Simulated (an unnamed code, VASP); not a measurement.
## Two plane-wave programs on Si2Ge3

INCAR

```
PREC = Accurate ; ENCUT = 600
EDIFF = 1E-6 ; ISMEAR = 0
SIGMA = 0.1 ; LREAL = F
LASPH = T ; NELM = 100
ALGO = Fast ; ISIF = 3
LWAVE = F ; LCHARG = F
GGA = PE ; IBRION = 2
NSW = 100 ; EDIFFG = -0.01
KPAR = 4
```

KPOINTS

```
regular mesh
0
Gamma
  8 8 4
```

POSCAR

```
Si2Ge3
1.0
    5.1146010020      0.0000000000      0.0000000000
    0.0000000000      5.1146010020      0.0000000000
    0.0000000000      0.0000000000      9.4819864888
Si Ge
4 6
Direct
    0.6801513049      0.3198486951      0.0000000000
    0.3198486951      0.6801513049      0.0000000000
    0.1801513049      0.1801513049      0.5000000000
    0.8198486951      0.8198486951      0.5000000000
    0.0000000000      0.0000000000      0.7150477693
    0.5000000000      0.5000000000      0.2150477693
    0.5000000000      0.5000000000      0.7849522307
    0.0000000000      0.0000000000      0.2849522307
    0.0000000000      0.0000000000      0.0000000000
    0.5000000000      0.5000000000      0.5000000000
```

Input for the unnamed code:

```yaml
crystal:
  lattice:
    - [5.114601002, 0.0, 0.0]
    - [0.0, 5.114601002, 0.0]
    - [0.0, 0.0, 9.4819864888]
  atoms:
    - { symbol: Si, position: [0.6801513049, 0.3198486951, 0.0] }
    - { symbol: Si, position: [0.3198486951, 0.6801513049, 0.0] }
    - { symbol: Si, position: [0.1801513049, 0.1801513049, 0.5] }
    - { symbol: Si, position: [0.8198486951, 0.8198486951, 0.5] }
    - { symbol: Ge, position: [0.0, 0.0, 0.7150477693] }
    - { symbol: Ge, position: [0.5, 0.5, 0.2150477693] }
    - { symbol: Ge, position: [0.5, 0.5, 0.7849522307] }
    - { symbol: Ge, position: [0.0, 0.0, 0.2849522307] }
    - { symbol: Ge, position: [0.0, 0.0, 0.0] }
    - { symbol: Ge, position: [0.5, 0.5, 0.5] }
basis:
  ecutwfc: 420
kpoints:
  mp_grid: { grid: [8, 8, 4] }
hamiltonian:
  xc: pbe
scf:
  occupations: { method: gaussian, width: 0.1 }
output:
  forces: true
  stress: true
  eigenvalues: true
relax:
  adjacent_minimum: "off"
  f_tol: 0.01
  max_steps: 80
  cell: { stress_tol: 0.05 }
```

Alike in both runs: task relaxation of cell and atoms; functional PBE; k mesh 8 × 8 × 4; occupations gaussian, width 0.1 eV; no spin polarisation.

|  | VASP | unnamed code |
| --- | --- | --- |
| version | VASP 6.6.1 | unnamed code |
| potentials or method | VASP PAW PBE potentials, release 64 (Si, Ge_d) | scalar-relativistic, plane waves, PAW |
| plane-wave cutoff (eV) | 600 | 420 |
| valence electrons in the cell | 100 | 100 |

```csv
,VASP,unnamed code,unnamed code less VASP
"gap on the k mesh at the Fermi level, each at its own relaxed structure (eV)",none,none,-
relaxed volume (Å³/atom),24.88,24.90,+0.022
relaxed length of the cell vector where the two differ most in proportion (Å),5.137,5.139,+0.0018
```

A gap of «none» marks a metal or a gap that the smearing closes.

Cost of the runs:

|  | unnamed code | VASP |
| --- | --- | --- |
| wall time | 123 s | not given |
| run on | 1 thread | 4 cores (one MPI rank each) |
| processor | Arm Neoverse V2 | virtual AMD Turin |
| launch command | `dft run input.yaml --threads 1 --pin off --max-ram 2560MiB --backend cpu --events-out ev --progress --plain --runs-dir out` | `mpirun -np 4 vasp_std > vasp.out` |

Each time is that of a single run on a shared host, so it is rough. The unnamed code's time covers its whole relaxation, of 4 steps. The unnamed code was a development build.
